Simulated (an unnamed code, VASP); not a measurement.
**Ge3C3N8: VASP beside the unnamed code**

```
CELL_PARAMETERS angstrom
7.27644 0.00000 0.54837
0.00000 2.79587 0.00000
-3.15825 0.00000 6.26654
ATOMIC_POSITIONS crystal
Ge 0.60215 0.50000 0.80569
Ge 0.76198 0.00000 0.24627
Ge 0.17852 0.50000 0.36003
C 0.91106 0.00000 0.72047
C 0.23168 0.50000 0.79248
C 0.37470 0.00000 0.15341
N 0.32886 0.50000 0.65063
N 0.54623 0.00000 0.30799
N 0.80931 0.50000 0.70002
N 0.68851 0.00000 0.96514
N 0.09410 0.00000 0.74458
N 0.92549 0.50000 0.34638
N 0.20321 0.00000 0.20798
N 0.34421 0.50000 0.99893
```

Alike in both runs: task single point; functional r2SCAN; k mesh 4 × 10 × 4; occupations fermi-dirac, width 0.02 eV; no spin polarisation.

```csv
,VASP,unnamed code
version,VASP 6.6.1,unnamed code
potentials or method,"VASP PAW PBE potentials, release 64 (Ge_d, C, N)","plane waves, PAW"
plane-wave cutoff (eV),660,500
valence electrons in the cell,94,94
```

|  | VASP | unnamed code | unnamed code less VASP |
| --- | --- | --- | --- |
| pressure (GPa) | 0.7 | 0.0 | -0.73 |
| rms of the force components (eV/Å) | 0.052 | 0.002 | -0.0496 |

VASP's potentials were made for PBE, not for r2SCAN.

Run times:

- unnamed code: 9 s of wall time on 1 NVIDIA H100 GPU, with 2 threads of an AMD EPYC 7R13 (Zen 3).

Each run was timed once on a host shared with other jobs, which can slow it. A run may also have computed things that aren't shown. The unnamed code was a development build. These times show the scale of the cost.
